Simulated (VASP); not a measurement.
# GdN (P1) in VASP: single point with PBE

Aim: the single point of GdN with PBE.

Program: VASP 6.6.1. These are calculated values, not measurements. Logs are shortened: lines on timing, memory, paths and dates and some standing lists are left out, and cuts for length are marked.

## 1. The cell of the first run

The typed cell holds 2 atoms: a = 3.351 Å, b = 3.536 Å, c = 3.586 Å, α = 60.51°, β = 60.29°, γ = 60.27°.

## 2. Single point, PBE

File INCAR:

```
ALGO     = All            # electronic algorithm
EDIFF    = 1E-6           # SCF threshold, eV
ENCUT    = 800            # plane-wave cutoff, eV
GGA      = PE             # functional
GGA_COMPAT= F            
ISEARCH  = 1            
ISIF     = 2              # what is computed and relaxed
ISMEAR   = -1             # smearing method
KPAR     = 4            
LASPH    = T              # aspherical terms in the spheres
LCHARG   = F              # write CHGCAR
LMAXMIX  = 6              # l up to which the mixer works
LREAL    = F              # projectors in reciprocal space
LWAVE    = F              # write WAVECAR
NBANDS   = 18             # bands
NELM     = 300            # most SCF steps
PREC     = Accurate       # precision mode
SIGMA    = 0.1            # smearing width, eV
```

File KPOINTS:

```
Automatic mesh
0
Gamma
  7 6 6
  0.5 0.5 0
```

File POSCAR:

```
GdN
1.0
    0.0615430000      2.3769860000      2.3608500000
    2.5370750000     -0.0398290000      2.4622210000
    2.5642640000      2.5055470000     -0.0670180000
Gd N
1 1
Direct
    0.0035240000      0.9368870000      0.0523470000
    0.4121170000      0.5475000000      0.4694100000
```

Potentials or basis: VASP PAW PBE potentials, release 64 (Gd, N).

Command:

```console
$ cat potpaw_PBE.64/Gd/POTCAR potpaw_PBE.64/N/POTCAR > POTCAR
$ mpirun -np 4 vasp_std > vasp.out
```

OUTCAR:

```text
EDIFF = 1E-6
   ENCUT = 800
   GGA = PE
   ISIF = 2
   ISMEAR = -1
   LASPH = T
   LREAL = F
   NELM = 300
   PREC = Accurate

 ion  position               nearest neighbor table
   1  0.004  0.937  0.052-   2 2.03   2 2.41   2 2.50   2 2.56   2 2.61
   2  0.412  0.547  0.469-   1 2.03   1 2.41   1 2.50   1 2.56   1 2.61

  Warning from LATTYP: Got some problem with cell dimensions!
  Tried to take original basis but could not verify dimensions!
  LATTYP: Found a triclinic cell.
 ALAT       =     6.1744063275
 B/A-ratio  =     0.5811758469
 C/A-ratio  =     1.3346603984
 COS(alpha) =     0.0038656325
 COS(beta)  =     0.4559592020
 COS(gamma) =     0.8761677891

  Lattice vectors:

 A1 = (  -2.5299100000,  -2.6739370000,   4.9571070000)
 A2 = (  -0.0271890000,  -2.5453760000,   2.5292390000)
 A3 = (  -4.9167100000,   4.6652400000,   4.6873470000)

Analysis of symmetry for initial positions (statically):
=====================================================================
 Subroutine PRICEL returns:
 Original cell was already a primitive cell.

 Routine SETGRP: Setting up the symmetry group for a
 triclinic supercell.

 Subroutine GETGRP returns: Found  1 space group operations
 (whereof  1 operations were pure point group operations)
 out of a pool of  2 trial point group operations.

The static configuration has the point symmetry C_1 .

Analysis of symmetry for dynamics (positions and initial velocities):
=====================================================================
 Subroutine PRICEL returns:
 Original cell was already a primitive cell.

 Routine SETGRP: Setting up the symmetry group for a
 triclinic supercell.

 Subroutine GETGRP returns: Found  1 space group operations
 (whereof  1 operations were pure point group operations)
 out of a pool of  2 trial point group operations.

The dynamic configuration has the point symmetry C_1 .

 Subroutine INISYM returns: Found  1 space group operations
 (whereof  1 operations are pure point group operations),
 and found     1 'primitive' translations

----------------------------------------------------------------------------------------

                                     Primitive cell

  volume of cell :      30.2809

  direct lattice vectors                    reciprocal lattice vectors
     0.061543000  2.376986000  2.360850000    -0.203644544  0.214122209  0.213299194
     2.537075000 -0.039829000  2.462221000     0.200605675 -0.200058983  0.196196932
     2.564264000  2.505547000 -0.067018000     0.196384324  0.192798761 -0.199235884

  length of vectors
     3.350740621  3.535656680  3.585764499     0.364439250  0.344614959  0.339754474

  position of ions in fractional coordinates (direct lattice)
     0.003524000  0.936887000  0.052347000
     0.412117000  0.547500000  0.469410000

  ion indices of the primitive-cell ions
   primitive index   ion index
                 1           1
                 2           2

----------------------------------------------------------------------------------------

 KPOINTS: Automatic mesh

Automatic generation of k-mesh.
 Grid dimensions read from file:
 generate k-points for:    7    6    6

 Generating k-lattice:

  Cartesian coordinates                     Fractional coordinates (reciprocal lattice)
    -0.029092078  0.030588887  0.030471313     0.142857143  0.000000000 -0.000000000
     0.033434279 -0.033343164  0.032699489     0.000000000  0.166666667 -0.000000000
     0.032730721  0.032133127 -0.033205981     0.000000000  0.000000000  0.166666667

  Length of vectors
     0.052062750  0.057435827  0.056625746

  Shift w.r.t. Gamma in fractional coordinates (k-lattice)
     0.500000000  0.500000000  0.000000000

 Subroutine IBZKPT returns following result:
 ===========================================

 Found    126 irreducible k-points:

 Following reciprocal coordinates:
            Coordinates               Weight
  0.071429  0.083333 -0.000000      2.000000
  0.214286  0.083333  0.000000      2.000000
  0.357143  0.083333  0.000000      2.000000
  0.500000  0.083333  0.000000      2.000000
 -0.357143  0.083333 -0.000000      2.000000
 -0.214286  0.083333 -0.000000      2.000000
[... 16 lines left out ...]
  0.214286  0.083333  0.166667      2.000000
  0.357143  0.083333  0.166667      2.000000
 [... further k-points ...]
   k-points           NKPTS =    126   k-points in BZ     NKDIM =    126   number of bands    NBANDS=     18
   number of dos      NEDOS =    301   number of ions     NIONS =      2
   total plane-waves  NPLWV =  41472
   dimension x,y,z NGX =    32 NGY =   36 NGZ =   36
   dimension x,y,z NGXF=    64 NGYF=   72 NGZF=   72
   ions per type =               1   1
   NGX,Y,Z   is equivalent  to a cutoff of  15.88, 16.93, 16.69 a.u.
   NGXF,Y,Z  is equivalent  to a cutoff of  31.75, 33.85, 33.38 a.u.
 SYSTEM =  unknown system
   PREC   = accura    normal or accurate (medium, high low for compatibility)
   ISTART =      0    job   : 0-new  1-cont  2-samecut
   ICHARG =      2    charge: 1-file 2-atom 10-const
   ISPIN  =      1    spin polarized calculation?
   LNONCOLLINEAR =      F non collinear calculations
   LSORBIT =      F    spin-orbit coupling
   LASPH  =      T    aspherical Exc in radial PAW
   ENCUT  =  800.0 eV  58.80 Ry    7.67 a.u.   7.73  8.15  8.27*2*pi/ulx,y,z
   NELM   =    300;   NELMIN=  2; NELMDL= -5     # of ELM steps
   EDIFF  = 0.1E-05   stopping-criterion for ELM
   LREAL  =      F    real-space projection
   EDIFFG = 0.1E-04   stopping-criterion for IOM
   NSW    =      0    number of steps for IOM
   IBRION =     -1    ionic relax: 0-MD 1-quasi-New 2-CG
   NFREE  =      0    steps in history (QN), initial steepest desc. (CG)
   ISIF   =      2    stress and relaxation
   ISYM   =      2    0-nonsym 1-usesym 2-fastsym
   POTIM  = 0.5000    time-step for ionic-motion
   TEBEG  =    0.0;   TEEND  =   0.0 temperature during run
   PSTRESS=    0.0 pullay stress
   NELECT =      23.0000    total number of electrons
   NUPDOWN=      -1.0000    fix difference up-down
   EMIN   =  10.00;   EMAX   =-10.00  energy-range for DOS
   EFERMI =   0.00;   METHOD = LEGACY
   ISMEAR =    -1;   SIGMA  =   0.10  broadening in eV -4-tet -1-fermi 0-gaus
   EFERMI_NEDOS =   21; number of points for ismear=-14 and -15
   IALGO  =     58    algorithm
   IMIX   =      4    mixing-type and parameters
     AMIX     =   0.40;   BMIX     =  1.00
     AMIX_MAG =   1.60;   BMIX_MAG =  1.00
  volume/ion in A,a.u.               =      15.14       102.17
  Fermi-wavevector in a.u.,A,eV,Ry     =   1.493692  2.822669 30.356188  2.231117
  Thomas-Fermi vector in A             =   2.606060
   LORBIT       =      0    0 simple, 1 ext, 2 COOP (PROOUT), +10 PAW based schemes
   GGA     = PE    functional components
   LHFCALC =     F    Hartree Fock is set to
   AEXX    =    0.0000 exact exchange contribution
   IVDW    =     0    specifies the selected vdW correction
   LEPSILON=     F    determine dielectric tensor
   LRPA    =     F    only Hartree local field effects (RPA)
 non-spin polarized calculation
  energy-cutoff  :      800.00
  volume of cell :       30.28
 maximum number of plane-waves:      1570
   NGX = 15   NGY = 17   NGZ = 17

 number of electron      23.0000000 magnetization

 Free energy of the ion-electron system (eV)
  ---------------------------------------------------
  ext. energy  EPLUGINS =         0.00000000
  ---------------------------------------------------
  free energy    TOTEN  =       -15.44570852 eV

  energy without entropy =      -14.74223323  energy(sigma->0) =      -15.09397087

 E-fermi :   3.9920     XC(G=0): -11.6724

 val. band max:        3.9919594730   @ k =   0.3571   0.2500   0.1667
 cond. band min:       3.9927234483   @ k =   0.5000  -0.4167   0.1667
 fundamental gap:      0.0007639753
 Fermi energy:         3.9920089960

 k-point     1 :       0.0714    0.0833   -0.0000
  band No.  band energies     occupation
      1     -37.6540      2.00000
      2     -15.5823      2.00000
      3     -15.1234      2.00000
      4     -15.0616      2.00000
      5      -9.0560      2.00000
      6       1.4496      2.00000
[... 10 lines left out ...]
     17       7.4309      0.00000
     18       8.6629      0.00000

 k-point     2 :       0.2143    0.0833    0.0000
  band No.  band energies     occupation
      1     -37.6094      2.00000
      2     -15.9014      2.00000
      3     -15.3653      2.00000
      4     -15.1225      2.00000
      5      -8.5375      2.00000
      6       0.8535      2.00000
[... 10 lines left out ...]
     17       8.3247      0.00000
     18       8.5473      0.00000

 k-point     3 :       0.3571    0.0833    0.0000
  band No.  band energies     occupation
      1     -37.5429      2.00000
      2     -16.5198      2.00000
      3     -15.4494      2.00000
      4     -15.2128      2.00000
      5      -7.9205      2.00000
      6       0.1987      2.00000
[... 10 lines left out ...]
     17       9.5010      0.00000
     18      10.6087      0.00000

 k-point     4 :       0.5000    0.0833    0.0000
  band No.  band energies     occupation
      1     -37.5046      2.00000
      2     -16.8479      2.00000
      3     -15.4543      2.00000
      4     -15.2898      2.00000
      5      -7.6179      2.00000
      6      -0.1924      2.00000
[... 375 lines left out ...]
      4     -15.0841      2.00000
      5      -8.8611      2.00000
      6       1.3221      2.00000
[... 10 lines left out ...]
     17       7.7488      0.00000
     18       8.6467      0.00000

 k-point    23 :       0.2143    0.0833    0.1667
  band No.  band energies     occupation
      1     -37.6161      2.00000
      2     -15.9955      2.00000
      3     -15.1905      2.00000
      4     -15.1370      2.00000
      5      -8.5357      2.00000
      6       0.8972      2.00000
[... 10 lines left out ...]
     17       8.1967      0.00000
     18       9.3984      0.00000

 k-point    24 :       0.3571    0.0833    0.1667
  band No.  band energies     occupation
      1     -37.5550      2.00000
      2     -16.4870      2.00000
      3     -15.3128      2.00000
      4     -15.2571      2.00000
      5      -8.0146      2.00000
      6       0.3682      2.00000
[... 10 lines left out ...]
     17       9.2593      0.00000
     18      10.1960      0.00000

 [... further k-points ...]

------------------------ aborting loop because EDIFF is reached ----------------------------------------

  FORCE on cell =-STRESS in cart. coord.  units (eV):
  Direction    XX          YY          ZZ          XY          YZ          ZX
  --------------------------------------------------------------------------------------
  -------------------------------------------------------------------------------------
  Total       -0.8531193      3.6620447     -0.0024234     -0.2209380      0.8713856     -0.1411877
  in kB      -45.1389551    193.7605520     -0.1282257    -11.6899370     46.1054311     -7.4703096
  external PRESSURE =      49.4977904 kB  Pullay stress =       0.0000000 kB

 VOLUME and BASIS-vectors are now :
 -----------------------------------------------------------------------------
  energy-cutoff  :      800.00
  volume of cell :       30.28
      direct lattice vectors                 reciprocal lattice vectors
     0.061543000  2.376986000  2.360850000    -0.203644544  0.214122209  0.213299194
     2.537075000 -0.039829000  2.462221000     0.200605675 -0.200058983  0.196196932
     2.564264000  2.505547000 -0.067018000     0.196384324  0.192798761 -0.199235884

 POSITION                                       TOTAL-FORCE (eV/Angst)
 -----------------------------------------------------------------------------------
      2.51140      0.10222      2.31163         0.002954     -2.339700      0.174921
      2.61810      2.13392      2.28955        -0.002954      2.339700     -0.174921
 -----------------------------------------------------------------------------------
    total drift:                               -0.000012      0.001622     -0.000355

  FREE ENERGIE OF THE ION-ELECTRON SYSTEM (eV)
  ---------------------------------------------------
  free  energy   TOTEN  =       -15.4457085182 eV

  energy  without entropy=      -14.7421949729  energy(sigma->0) =      -15.09395175
```

It took 1.8 min on 4 MPI ranks of Intel Xeon 6975P-C (Granite Rapids), shared host; peak memory 0.42 GiB.

Results:

* Free energy: -15.4457 eV
* Pressure: 4.9 GPa
* Largest force: 2.346 eV/Å
* Band gap on the k mesh: zero (an odd number of electrons rules out a gap without spin polarisation)

Forces in eV/Å, atoms in the order of the input:
```
Gd   0.003 -2.340  0.175
N   -0.003  2.340 -0.175
```

Caveat: the k points lie up to 0.36 Å⁻¹ apart, too coarse for converged energies and pressures of a metal; spin-orbit coupling is left out, which moves the levels of the heavy elements; an odd number of electrons without spin polarisation forces a metal; a magnetic or distorted state may lie lower; the run has no spin polarisation; semilocal functionals describe open f shells poorly, which spoils levels, moments and volumes. With open d or f shells a metallic result of PBE can be an artefact of self-interaction; +U or a hybrid may open a gap.
